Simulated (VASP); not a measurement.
# LaBi (P1) in VASP: a series of runs, part 2 of 2

VASP 6.6.1. The steps go on from the part before.

### Step 4. Single point, PBE

Contents of INCAR:

```
SYSTEM = LaBi
  ALGO = Normal
  EDIFF = 1E-6
  ENCUT = 400
  GGA = PE
  GGA_COMPAT = .False.
  ISIF = 2
  ISMEAR = 1
  LASPH = .True.
  LCHARG = .False.
  LMAXMIX = 6
  LREAL = .False.
  LWAVE = .False.
  NBANDS = 34
  NELM = 200
  PREC = Accurate
  SIGMA = 0.15
```

Contents of KPOINTS:

```
k-points
0
Gamma
  3 3 2
  0 0 0
```

Contents of POSCAR:

```
LaBi
1.0
   -3.2630830000     -0.0002900000      3.2656160000
    3.2617240000     -0.0002090000      3.2642570000
    0.0000820000      6.5248570000     -0.0004990000
La Bi
2 2
Direct
    0.9850874345      0.9361015372      0.0025709867
    0.0567862969      0.9425320264      0.5130352216
    0.4727154688      0.5044258485      0.4745595976
    0.4698782650      0.4264079294      0.0341655586
```

Potentials or basis: VASP PAW PBE potentials, release 64 (La, Bi_d).

Started as:

```console
> cat potpaw_PBE.64/La/POTCAR potpaw_PBE.64/Bi_d/POTCAR > POTCAR
> mpirun -np 1 vasp_std > vasp.out
```

OUTCAR:

```text
SYSTEM = LaBi
   EDIFF = 1E-6
   ENCUT = 400
   GGA = PE
   ISIF = 2
   ISMEAR = 1
   LASPH = .True.
   LREAL = .False.
   NELM = 200
   PREC = Accurate

 ion  position               nearest neighbor table
   1  0.985  0.936  0.003-   4 3.19   2 3.21   4 3.25   4 3.29   2 3.35   4 3.35
   2  0.057  0.943  0.513-   3 2.80   1 3.21   3 3.24   1 3.35   3 3.38   3 3.75
   3  0.473  0.504  0.475-   2 2.80   4 2.90   2 3.24   2 3.38   4 3.67   2 3.75
   4  0.470  0.426  0.034-   3 2.90   1 3.19   1 3.25   1 3.29   1 3.35   3 3.67

[... 559 lines left out ...]
  --------------------------------------------------------------------------------------
  -------------------------------------------------------------------------------------
  Total        5.2433833     12.3279708      0.0100805      1.4609319      0.9911231      0.4313161
  in kB       60.4378214    142.0982712      0.1161924     16.8394221     11.4241741      4.9715619
  external PRESSURE =      67.5507617 kB  Pullay stress =       0.0000000 kB

 VOLUME and BASIS-vectors are now :
 -----------------------------------------------------------------------------
  energy-cutoff  :      400.00
  volume of cell :      139.00
      direct lattice vectors                 reciprocal lattice vectors
    -3.263083000 -0.000290000  3.265616000    -0.153229348  0.000013635  0.153110446
     3.261724000 -0.000209000  3.264257000     0.153293142  0.000009788  0.153174239
     0.000082000  6.524857000 -0.000499000    -0.000001900  0.153260065  0.000011711

 POSITION                                       TOTAL-FORCE (eV/Angst)
 -----------------------------------------------------------------------------------
     -0.16112      0.01629      6.27259         0.163741      0.130735     -0.488566
      2.88902      3.34727      3.26185         3.129714      0.205606     -0.016972
      0.10283      3.09619      3.19005        -3.121379      1.355645      0.612553
     -0.14242      0.22270      2.92633        -0.172076     -1.691986     -0.107015
 -----------------------------------------------------------------------------------
    total drift:                               -0.001926      0.001545     -0.000635

  FREE ENERGIE OF THE ION-ELECTRON SYSTEM (eV)
  ---------------------------------------------------
  free  energy   TOTEN  =       -17.9682217951 eV

  energy  without entropy=      -17.9739508061  energy(sigma->0) =      -17.97013147
```

OSZICAR:

```text
N       E                     dE             d eps       ncg     rms          rms(c)
DAV:   1     0.631759479335E+03    0.63176E+03   -0.18257E+04   680   0.181E+03
DAV:   2     0.909501678378E+02   -0.54081E+03   -0.52870E+03   816   0.452E+02
DAV:   3    -0.692711750018E+01   -0.97877E+02   -0.96874E+02   968   0.237E+02
DAV:   4    -0.168364532301E+02   -0.99093E+01   -0.95412E+01  1226   0.603E+01
DAV:   5    -0.181657180549E+02   -0.13293E+01   -0.12891E+01  1352   0.192E+01    0.485E+00
DAV:   6    -0.179609611961E+02    0.20476E+00   -0.28932E+00  1328   0.109E+01    0.289E+00
DAV:   7    -0.179600534450E+02    0.90775E-03   -0.34188E-01  1256   0.433E+00    0.137E+00
DAV:   8    -0.179667825966E+02   -0.67292E-02   -0.76021E-02  1208   0.199E+00    0.276E-01
DAV:   9    -0.179680493054E+02   -0.12667E-02   -0.11780E-02  1240   0.111E+00    0.112E-01
DAV:  10    -0.179681915141E+02   -0.14221E-03   -0.14769E-03  1168   0.309E-01    0.416E-02
DAV:  11    -0.179682189494E+02   -0.27435E-04   -0.28745E-04  1296   0.174E-01    0.136E-02
DAV:  12    -0.179682215341E+02   -0.25848E-05   -0.44110E-05  1136   0.593E-02    0.599E-03
DAV:  13    -0.179682217951E+02   -0.26094E-06   -0.67597E-06   992   0.237E-02
   1 F= -.17968222E+02 E0= -.17970131E+02  d E =0.572901E-02
```

stdout:

```text
POSCAR found type information on POSCAR LaBi
 POSCAR found :  2 types and       4 ions
 scaLAPACK will be used
 LDA part: xc-table for (Slater+PW92), standard interpolation
 POSCAR, INCAR and KPOINTS ok, starting setup
 FFT: planning ... GRIDC
 FFT: planning ... GRID_SOFT
 FFT: planning ... GRID
 WAVECAR not read
 entering main loop
```

Run time: 53 s. Hardware: 1 thread of Intel Xeon 8481C, shared host; peak memory 0.21 GiB.

Results:

* Free energy: -17.9682 eV
* Pressure: 6.8 GPa
* Largest force: 3.458 eV/Å
* Band gap on the k mesh: zero (bands 26 and 27 overlap by 0.45 eV)

Forces in eV/Å, atoms in the order of the input:
```
La   0.164  0.131 -0.489
La   3.130  0.206 -0.017
Bi  -3.121  1.356  0.613
Bi  -0.172 -1.692 -0.107
```

Levels at points of the mesh, in eV from the Fermi level:
```tsv
k point	band 24	band 25	band 26	band 27	band 28	band 29
(0.00, 0.00, 0.00)	-0.75	-0.28	0.33	0.41	0.53	0.61
(0.00, 0.00, 0.50)	-0.27	-0.09	0.18	0.24	1.01	1.18
```

Caveat: the k points lie up to 0.48 Å⁻¹ apart; spin-orbit coupling is left out, which moves the levels of the heavy elements; forces of over 1 eV/Å act on the atoms, so gaps and moduli don't describe the material at rest.

### Step 5. Single point, PBE

Contents of INCAR:

```
SYSTEM = LaBi
ALGO = Normal ; EDIFF = 1E-6
ENCUT = 400 ; GGA = PE
GGA_COMPAT = .False. ; ISIF = 2
ISMEAR = 1 ; LASPH = .True.
LCHARG = .True. ; LELF = .True.
LMAXMIX = 6 ; LREAL = .False.
LVHAR = .True. ; LWAVE = .False.
NBANDS = 34 ; NELM = 200
PREC = Accurate ; SIGMA = 0.15
```

KPOINTS is that of step 4.

Contents of POSCAR:

```
LaBi
1.0
   -3.2630830000     -0.0002900000      3.2656160000
    3.2617240000     -0.0002090000      3.2642570000
    0.0000820000      6.5248570000     -0.0004990000
La Bi
2 2
Direct
    0.9830842204      0.9421946513      0.0061029710
    0.0472126824      0.9366730557      0.5111623835
    0.4800884494      0.5036520026      0.4711359174
    0.4702003479      0.4270262505      0.0364864098
```

Started as:

```console
> cat potpaw_PBE.64/La/POTCAR potpaw_PBE.64/Bi_d/POTCAR > POTCAR
> mpirun -np 1 vasp_std > vasp.out
```

It took 46 s on 1 thread of Intel Xeon 8481C, shared host; peak memory 0.21 GiB.

Results (log left out):

- Free energy: -18.0173 eV
- Pressure: 6.7 GPa
- Largest force: 3.198 eV/Å
- Band gap on the k mesh: zero (bands 26 and 27 overlap by 0.47 eV)

Forces on the atoms (eV/Å):
```
La   0.062 -0.069 -0.545
La   2.698  0.390  0.246
Bi  -2.704  1.665  0.379
Bi  -0.056 -1.985 -0.080
```

Stress tensor (GPa, compression positive):
```
 5.01  1.56  0.09
 1.56 15.13  1.58
 0.09  1.58 -0.02
```

Levels at points of the mesh, in eV from the Fermi level:
```tsv
k point	band 23	band 24	band 25	band 26	band 27	band 28	band 29	band 30
(0.00, 0.00, 0.00)	-1.14	-0.84	-0.43	0.31	0.39	0.46	0.65	1.44
(0.00, 0.00, 0.50)	-0.98	-0.29	-0.15	0.19	0.26	0.92	1.13	1.21
```

Caveat: the k points lie up to 0.48 Å⁻¹ apart; spin-orbit coupling is left out, which moves the levels of the heavy elements; forces of over 1 eV/Å act on the atoms, so gaps and moduli don't describe the material at rest.

### Step 6. Summary

| task | cell | cutoff (eV) | gap on the mesh (eV) | pressure (GPa) | largest force (eV/Å) |
| --- | --- | --- | --- | --- | --- |
| single point | as given, atomic positions A | 400 | none | 6.8 | 3.38 |
| molecular dynamics | as given, atomic positions B | 350 | - | - | - |
| single point | as given, atomic positions C | 400 | none | 6.8 | 3.46 |
| single point | as given, atomic positions D | 400 | none | 6.7 | 3.20 |

Alike in all rows: level PBE; potentials or basis VASP PAW PBE potentials, release 64 (La, Bi_d); no spin polarisation; k mesh 3 × 3 × 2; smearing methfessel-paxton 0.15 eV.

Caveats: all runs use coarse meshes; spin-orbit coupling is left out, which moves the levels of the heavy elements; forces of over 1 eV/Å act on the atoms, so gaps and moduli don't describe the material at rest (at least some runs).

Absolute energies hang on the potentials; compare differences alone.
